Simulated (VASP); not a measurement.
# BaO in VASP: a series of runs

Runs on BaO. Level: PBEsol. Tasks: single point.

Program: VASP 6.6.1. These are calculated values, not measurements. Logs are shortened: lines on timing, memory, paths and dates and some standing lists are left out, and cuts for length are marked.

## 1. The cell of the first run

Symmetry: R-3m, No. 166, trigonal system. Conventional cell: a = 3.873 Å, b = 3.873 Å, c = 9.557 Å, α = 90.00°, β = 90.00°, γ = 120.00°. Within 3.6 Å of Ba (site symmetry -3m) lie 6 O at 2.75 Å. O (site symmetry -3m) has 6 Ba at 2.75 Å within 3.6 Å.

## 2. Single point, PBEsol (equal xy, yz and zx engineering shears of +0.5 %)

The input, INCAR:

```
SYSTEM = BaO
PREC     = Accurate       ! precision mode
ENCUT    = 600            ! plane-wave cutoff, eV
EDIFF    = 1E-6           ! SCF threshold, eV
ISMEAR   = 0              ! smearing method
SIGMA    = 0.01           ! smearing width, eV
LREAL    = .False.        ! projectors in reciprocal space
LASPH    = .True.         ! aspherical terms in the spheres
NELM     = 120            ! most SCF steps
ALGO     = Normal         ! electronic algorithm
ISIF     = 2              ! what is computed and relaxed
LWAVE    = .False.        ! write WAVECAR
LCHARG   = .False.        ! write CHGCAR
GGA      = PS             ! functional
NBANDS   = 15             ! bands
GGA_COMPAT= .False.
```

The input, KPOINTS:

```
regular mesh
0
Gamma
  8 8 8
  0 0 0
```

The input, POSCAR:

```
BaO
1.0
    0.0137259308      2.7520491203      2.7520491203
    2.7520491203      0.0137259308      2.7520491203
    2.7520491203      2.7520491203      0.0137259308
Ba O
1 1
Direct
    0.0000000000      0.0000000000      0.0000000000
    0.5000000000      0.5000000000      0.5000000000
```

Potentials or basis: VASP PAW PBE potentials, release 64 (Ba_sv, O).

On the command line:

```console
$ cat potpaw_PBE.64/Ba_sv/POTCAR potpaw_PBE.64/O/POTCAR > POTCAR
$ mpirun -np 1 vasp_std > vasp.out
```

OUTCAR:

```text
SYSTEM = BaO
   PREC = Accurate
   ENCUT = 600
   EDIFF = 1E-6
   ISMEAR = 0
   LREAL = .False.
   LASPH = .True.
   NELM = 120
   ISIF = 2
   GGA = PS

 ion  position               nearest neighbor table
   1  0.000  0.000  0.000-   2 2.75   2 2.75   2 2.75   2 2.75   2 2.75   2 2.75
   2  0.500  0.500  0.500-   1 2.75   1 2.75   1 2.75   1 2.75   1 2.75   1 2.75

  LATTYP: Found a trigonal (rhomboedric) cell.
 ALAT       =     3.8920093939
 COS(alpha) =     0.5049812504

  Lattice vectors:

 A1 = (   0.0137259308,   2.7520491203,   2.7520491203)
 A2 = (   2.7520491203,   0.0137259308,   2.7520491203)
 A3 = (   2.7520491203,   2.7520491203,   0.0137259308)

Analysis of symmetry for initial positions (statically):
=====================================================================
 Subroutine PRICEL returns:
 Original cell was already a primitive cell.

 Routine SETGRP: Setting up the symmetry group for a
 trigonal (rhombohedral) supercell.

 Subroutine GETGRP returns: Found 12 space group operations
 (whereof 12 operations were pure point group operations)
 out of a pool of 12 trial point group operations.

The static configuration has the point symmetry D_3d.

Analysis of symmetry for dynamics (positions and initial velocities):
=====================================================================
 Subroutine PRICEL returns:
 Original cell was already a primitive cell.

 Routine SETGRP: Setting up the symmetry group for a
 trigonal (rhombohedral) supercell.

 Subroutine GETGRP returns: Found 12 space group operations
 (whereof 12 operations were pure point group operations)
 out of a pool of 12 trial point group operations.

The dynamic configuration has the point symmetry D_3d.

 Subroutine INISYM returns: Found 12 space group operations
 (whereof 12 operations are pure point group operations),
 and found     1 'primitive' translations

----------------------------------------------------------------------------------------

                                     Primitive cell

  volume of cell :      41.3749

  direct lattice vectors                    reciprocal lattice vectors
     0.013725931  2.752049120  2.752049120    -0.183047707  0.182139282  0.182139282
     2.752049120  0.013725931  2.752049120     0.182139282 -0.183047707  0.182139282
     2.752049120  2.752049120  0.013725931     0.182139282  0.182139282 -0.183047707

  length of vectors
     3.892009394  3.892009394  3.892009394     0.315999840  0.315999840  0.315999840

  position of ions in fractional coordinates (direct lattice)
     0.000000000  0.000000000  0.000000000
     0.500000000  0.500000000  0.500000000

  ion indices of the primitive-cell ions
   primitive index   ion index
                 1           1
                 2           2

----------------------------------------------------------------------------------------

 KPOINTS: regular mesh

Automatic generation of k-mesh.
 Grid dimensions read from file:
 generate k-points for:    8    8    8

 Generating k-lattice:

  Cartesian coordinates                     Fractional coordinates (reciprocal lattice)
    -0.022880963  0.022767410  0.022767410     0.125000000  0.000000000  0.000000000
     0.022767410 -0.022880963  0.022767410     0.000000000  0.125000000  0.000000000
     0.022767410  0.022767410 -0.022880963     0.000000000  0.000000000  0.125000000

  Length of vectors
     0.039499980  0.039499980  0.039499980

  Shift w.r.t. Gamma in fractional coordinates (k-lattice)
     0.000000000  0.000000000  0.000000000

 Subroutine IBZKPT returns following result:
 ===========================================

 Found     65 irreducible k-points:

 Following reciprocal coordinates:
            Coordinates               Weight
  0.000000  0.000000  0.000000      1.000000
  0.125000 -0.000000 -0.000000      6.000000
  0.250000 -0.000000 -0.000000      6.000000
  0.375000  0.000000  0.000000      6.000000
  0.500000 -0.000000 -0.000000      3.000000
  0.125000  0.125000 -0.000000      6.000000
[... 16 lines left out ...]
  0.250000  0.125000  0.125000      6.000000
  0.375000  0.125000  0.125000      6.000000
 [... further k-points ...]
   k-points           NKPTS =     65   k-points in BZ     NKDIM =     65   number of bands    NBANDS=     15
   number of dos      NEDOS =    301   number of ions     NIONS =      2
   total plane-waves  NPLWV =  32768
   dimension x,y,z NGX =    32 NGY =   32 NGZ =   32
   dimension x,y,z NGXF=    64 NGYF=   64 NGZF=   64
   ions per type =               1   1
   NGX,Y,Z   is equivalent  to a cutoff of  13.67, 13.67, 13.67 a.u.
   NGXF,Y,Z  is equivalent  to a cutoff of  27.34, 27.34, 27.34 a.u.
 SYSTEM =  BaO
   PREC   = accura    normal or accurate (medium, high low for compatibility)
   ISTART =      0    job   : 0-new  1-cont  2-samecut
   ICHARG =      2    charge: 1-file 2-atom 10-const
   ISPIN  =      1    spin polarized calculation?
   LNONCOLLINEAR =      F non collinear calculations
   LSORBIT =      F    spin-orbit coupling
   LASPH  =      T    aspherical Exc in radial PAW
   ENCUT  =  600.0 eV  44.10 Ry    6.64 a.u.   7.77  7.77  7.77*2*pi/ulx,y,z
   NELM   =    120;   NELMIN=  2; NELMDL= -5     # of ELM steps
   EDIFF  = 0.1E-05   stopping-criterion for ELM
   LREAL  =      F    real-space projection
   EDIFFG = 0.1E-04   stopping-criterion for IOM
   NSW    =      0    number of steps for IOM
   IBRION =     -1    ionic relax: 0-MD 1-quasi-New 2-CG
   NFREE  =      0    steps in history (QN), initial steepest desc. (CG)
   ISIF   =      2    stress and relaxation
   ISYM   =      2    0-nonsym 1-usesym 2-fastsym
   POTIM  = 0.5000    time-step for ionic-motion
   TEBEG  =    0.0;   TEEND  =   0.0 temperature during run
   PSTRESS=    0.0 pullay stress
   NELECT =      16.0000    total number of electrons
   NUPDOWN=      -1.0000    fix difference up-down
   EMIN   =  10.00;   EMAX   =-10.00  energy-range for DOS
   EFERMI =   0.00;   METHOD = LEGACY
   ISMEAR =     0;   SIGMA  =   0.01  broadening in eV -4-tet -1-fermi 0-gaus
   EFERMI_NEDOS =   21; number of points for ismear=-14 and -15
   IALGO  =     38    algorithm
   IMIX   =      4    mixing-type and parameters
     AMIX     =   0.40;   BMIX     =  1.00
     AMIX_MAG =   1.60;   BMIX_MAG =  1.00
  volume/ion in A,a.u.               =      20.69       139.61
  Fermi-wavevector in a.u.,A,eV,Ry     =   1.192712  2.253900 19.355143  1.422563
  Thomas-Fermi vector in A             =   2.328744
   LORBIT       =      0    0 simple, 1 ext, 2 COOP (PROOUT), +10 PAW based schemes
   GGA     = PS    functional components
   LHFCALC =     F    Hartree Fock is set to
   AEXX    =    0.0000 exact exchange contribution
   IVDW    =     0    specifies the selected vdW correction
   LEPSILON=     F    determine dielectric tensor
   LRPA    =     F    only Hartree local field effects (RPA)
 non-spin polarized calculation
 Gauss-broadening in eV      SIGMA  =   0.01
  energy-cutoff  :      600.00
  volume of cell :       41.37
 maximum number of plane-waves:      1393
   NGX = 15   NGY = 15   NGZ = 15

 number of electron      15.9999997 magnetization

 Free energy of the ion-electron system (eV)
  ---------------------------------------------------
  ext. energy  EPLUGINS =         0.00000000
  ---------------------------------------------------
  free energy    TOTEN  =       -12.39466429 eV

  energy without entropy =      -12.39466429  energy(sigma->0) =      -12.39466429

 E-fermi :   2.0382     XC(G=0):  -9.9782

 val. band max:        1.8965704241   @ k =   0.5000   0.5000  -0.0000
 cond. band min:       3.6668180682   @ k =   0.5000   0.5000  -0.0000
 fundamental gap:      1.7702476441
 Fermi energy:         2.0381808998

 k-point     1 :       0.0000    0.0000    0.0000
  band No.  band energies     occupation
      1     -23.9554      2.00000
      2     -13.1152      2.00000
      3      -8.3992      2.00000
      4      -8.3852      2.00000
      5      -8.3852      2.00000
      6       1.4665      2.00000
      7       1.4727      2.00000
      8       1.4727      2.00000
      9       5.3698      0.00000
     10       6.4462      0.00000
     11       6.5381      0.00000
     12       6.5381      0.00000
     13       8.8640      0.00000
     14       8.8640      0.00000
     15      11.6631      0.00000

 k-point     2 :       0.1250   -0.0000   -0.0000
  band No.  band energies     occupation
      1     -23.9140      2.00000
      2     -13.2336      2.00000
      3      -8.4271      2.00000
      4      -8.4164      2.00000
      5      -8.4062      2.00000
      6       1.1152      2.00000
      7       1.2497      2.00000
      8       1.2602      2.00000
      9       6.0306      0.00000
     10       6.3884      0.00000
     11       6.7600      0.00000
     12       6.8444      0.00000
     13       9.2850      0.00000
     14       9.2860      0.00000
     15      12.6811      0.00000

 k-point     3 :       0.2500   -0.0000   -0.0000
  band No.  band energies     occupation
      1     -23.8113      2.00000
      2     -13.5206      2.00000
      3      -8.5176      2.00000
      4      -8.4600      2.00000
      5      -8.4556      2.00000
      6       0.4533      2.00000
      7       0.7889      2.00000
      8       0.8095      2.00000
      9       6.2759      0.00000
     10       7.5769      0.00000
     11       7.6741      0.00000
     12       7.6755      0.00000
     13      10.3242      0.00000
     14      10.3255      0.00000
     15      14.8743      0.00000
[... 343 lines left out ...]
 k-point    23 :       0.2500    0.1250    0.1250
  band No.  band energies     occupation
      1     -23.8542      2.00000
      2     -13.3901      2.00000
      3      -8.6040      2.00000
      4      -8.4202      2.00000
      5      -8.3820      2.00000
      6       0.6138      2.00000
      7       0.8429      2.00000
      8       1.4113      2.00000
      9       6.0837      0.00000
     10       6.7078      0.00000
     11       7.0655      0.00000
     12       7.7685      0.00000
     13       9.7232      0.00000
     14      10.0966      0.00000
     15      13.9956      0.00000

 k-point    24 :       0.3750    0.1250    0.1250
  band No.  band energies     occupation
      1     -23.7504      2.00000
      2     -13.6316      2.00000
      3      -8.7994      2.00000
      4      -8.4868      2.00000
      5      -8.4331      2.00000
      6       0.1696      2.00000
      7       0.4798      2.00000
      8       1.1681      2.00000
      9       6.2359      0.00000
     10       7.7079      0.00000
     11       7.8534      0.00000
     12       8.8072      0.00000
     13      11.0653      0.00000
     14      11.0900      0.00000
     15      15.8785      0.00000

 [... further k-points ...]

------------------------ aborting loop because EDIFF is reached ----------------------------------------

  FORCE on cell =-STRESS in cart. coord.  units (eV):
  Direction    XX          YY          ZZ          XY          YZ          ZX
  --------------------------------------------------------------------------------------
  -------------------------------------------------------------------------------------
  Total        0.4681107      0.4681107      0.4681107     -0.0457234     -0.0457234     -0.0457234
  in kB       18.1268309     18.1268309     18.1268309     -1.7705633     -1.7705633     -1.7705633
  external PRESSURE =      18.1268309 kB  Pullay stress =       0.0000000 kB

 VOLUME and BASIS-vectors are now :
 -----------------------------------------------------------------------------
  energy-cutoff  :      600.00
  volume of cell :       41.37
      direct lattice vectors                 reciprocal lattice vectors
     0.013725931  2.752049120  2.752049120    -0.183047707  0.182139282  0.182139282
     2.752049120  0.013725931  2.752049120     0.182139282 -0.183047707  0.182139282
     2.752049120  2.752049120  0.013725931     0.182139282  0.182139282 -0.183047707

 POSITION                                       TOTAL-FORCE (eV/Angst)
 -----------------------------------------------------------------------------------
      0.00000      0.00000      0.00000         0.000000      0.000000     -0.000000
      2.75891      2.75891      2.75891        -0.000000     -0.000000      0.000000
 -----------------------------------------------------------------------------------
    total drift:                                0.000000     -0.000000      0.000000

  FREE ENERGIE OF THE ION-ELECTRON SYSTEM (eV)
  ---------------------------------------------------
  free  energy   TOTEN  =       -12.3946642937 eV

  energy  without entropy=      -12.3946642937  energy(sigma->0) =      -12.39466429
```

It took 42 s on 1 thread of Intel Xeon 6975P-C, shared host; peak memory 0.21 GiB.

Results:

* Free energy: -12.3947 eV
* Pressure: 1.8 GPa
* Band gap on the k mesh: 1.77 eV

Stress tensor (GPa, compression positive):
```
 1.81 -0.18 -0.18
-0.18  1.81 -0.18
-0.18 -0.18  1.81
```

Levels at points of the mesh, in eV from the valence-band top:
```tsv
k point	band 6	band 7	band 8	band 9	band 10	band 11
(0.00, 0.00, 0.00)	-0.43	-0.42	-0.42	3.47	4.55	4.64
(0.50, 0.00, 0.00)	-2.17	-1.65	-1.62	4.88	7.18	7.28
(0.50, 0.50, 0.00)	-0.20	-0.20	0.00	1.77	6.03	9.01
(0.50, 0.50, 0.50)	-2.16	-1.61	-1.61	4.87	7.18	7.18
```

Caveat: the cell differs from its parent crystal (equal xy, yz and zx engineering shears of +0.5 %); the PAW data sets were made with another functional, which shifts forces and pressure a little; spin-orbit coupling is left out, which moves the levels of the heavy elements. A k mesh can miss the band edges.

## 3. Single point, PBEsol (0.01, 0.01] A)

The input, INCAR:

```
ALGO     = Normal         # electronic algorithm
EDIFF    = 1E-6           # SCF threshold, eV
ENCUT    = 600            # plane-wave cutoff, eV
GGA      = PS             # functional
GGA_COMPAT= False        
ISIF     = 2              # what is computed and relaxed
ISMEAR   = 0              # smearing method
LASPH    = True           # aspherical terms in the spheres
LCHARG   = False          # write CHGCAR
LREAL    = False          # projectors in reciprocal space
LWAVE    = False          # write WAVECAR
NBANDS   = 15             # bands
NELM     = 120            # most SCF steps
PREC     = Accurate       # precision mode
SIGMA    = 0.01           # smearing width, eV
```

The input, KPOINTS:

```
k-points
0
Gamma
  8 8 8
```

The input, POSCAR:

```
BaO
1.0
    0.0000000000      2.7451861549      2.7451861549
    2.7451861549      0.0000000000      2.7451861549
    2.7451861549      2.7451861549      0.0000000000
Ba O
1 1
Direct
    0.0018213701      0.0018213701      0.0018213701
    0.5000000000      0.5000000000      0.5000000000
```

Potentials or basis: VASP PAW PBE potentials, release 64 (Ba_sv, O).

On the command line:

```console
$ cat potpaw_PBE.64/Ba_sv/POTCAR potpaw_PBE.64/O/POTCAR > POTCAR
$ mpirun -np 1 vasp_std > vasp.out
```

Wall time 41 s (1 thread of Intel Xeon 6975P-C, shared host); peak memory 0.21 GiB.

It converged, with:

| Property | Result |
| --- | --- |
| Free energy | -12.3949 eV |
| Pressure | 1.8 GPa |
| Largest force | 0.012 eV/Å |
| Band gap on the k mesh | 1.77 eV |

Forces in eV/Å, atoms in the order of the input:
```
Ba  -0.007 -0.007 -0.007
O    0.007  0.007  0.007
```

Levels at points of the mesh, in eV from the valence-band top:
| k point | band 5 | band 6 | band 7 | band 8 | band 9 | band 10 | band 11 | band 12 |
| --- | --- | --- | --- | --- | --- | --- | --- | --- |
| (0.00, 0.00, 0.00) | -10.29 | -0.43 | -0.43 | -0.43 | 3.47 | 4.61 | 4.61 | 4.61 |
| (0.50, 0.00, 0.00) | -10.41 | -2.17 | -1.63 | -1.63 | 4.88 | 7.22 | 7.22 | 8.15 |
| (0.50, 0.50, 0.50) | -10.41 | -2.17 | -1.63 | -1.63 | 4.88 | 7.22 | 7.22 | 8.15 |
| (0.50, 0.50, 0.00) | -10.93 | -0.21 | -0.20 | 0.00 | 1.77 | 6.03 | 9.02 | 9.38 |

Caveat: the cell differs from its parent crystal (0.01, 0.01] A); the PAW data sets were made with another functional, which shifts forces and pressure a little; spin-orbit coupling is left out, which moves the levels of the heavy elements. A k mesh can miss the band edges.

## 4. Single point, PBEsol (-0.01, -0.01] A)

The input, INCAR:

```
SYSTEM = BaO
PREC = Accurate ; ENCUT = 600
EDIFF = 1E-6 ; ISMEAR = 0
SIGMA = 0.01 ; LREAL = .FALSE.
LASPH = .TRUE. ; NELM = 120
ALGO = Normal ; ISIF = 2
LWAVE = .FALSE. ; LCHARG = .FALSE.
GGA = PS ; NBANDS = 15
GGA_COMPAT = .FALSE.
```

The input, KPOINTS:

```
regular mesh
0
G
  8 8 8
  0 0 0
```

POSCAR, as its differences from that of step 3:

```diff
@@ -8,3 +8,3 @@
 Direct
-    0.0018213701      0.0018213701      0.0018213701
+   -0.0018213701     -0.0018213701     -0.0018213701
     0.5000000000      0.5000000000      0.5000000000
```

On the command line:

```console
$ cat potpaw_PBE.64/Ba_sv/POTCAR potpaw_PBE.64/O/POTCAR > POTCAR
$ mpirun -np 1 vasp_std > vasp.out
```

It took 35 s on 1 thread of Intel Xeon 6975P-C, shared host; peak memory 0.21 GiB.

It converged, with:

* Free energy: -12.3949 eV
* Pressure: 1.8 GPa
* Largest force: 0.012 eV/Å
* Band gap on the k mesh: 1.77 eV

Forces on the atoms (eV/Å):
```
Ba   0.007  0.007  0.007
O   -0.007 -0.007 -0.007
```

Levels at points of the mesh, in eV from the valence-band top:
| k point | band 4 | band 5 | band 6 | band 7 | band 8 | band 9 | band 10 | band 11 | band 12 | band 13 |
| --- | --- | --- | --- | --- | --- | --- | --- | --- | --- | --- |
| (0.00, 0.00, 0.00) | -10.29 | -10.29 | -0.43 | -0.43 | -0.43 | 3.47 | 4.61 | 4.61 | 4.61 | 6.97 |
| (0.50, 0.00, 0.00) | -10.41 | -10.41 | -2.17 | -1.63 | -1.63 | 4.88 | 7.22 | 7.22 | 8.15 | 10.73 |
| (0.50, 0.50, 0.50) | -10.41 | -10.41 | -2.17 | -1.63 | -1.63 | 4.88 | 7.22 | 7.22 | 8.15 | 10.73 |
| (0.50, 0.50, 0.00) | -10.93 | -10.93 | -0.21 | -0.20 | 0.00 | 1.77 | 6.03 | 9.02 | 9.38 | 9.95 |

Caveat: the cell differs from its parent crystal (-0.01, -0.01] A); the PAW data sets were made with another functional, which shifts forces and pressure a little; spin-orbit coupling is left out, which moves the levels of the heavy elements. A k mesh can miss the band edges.
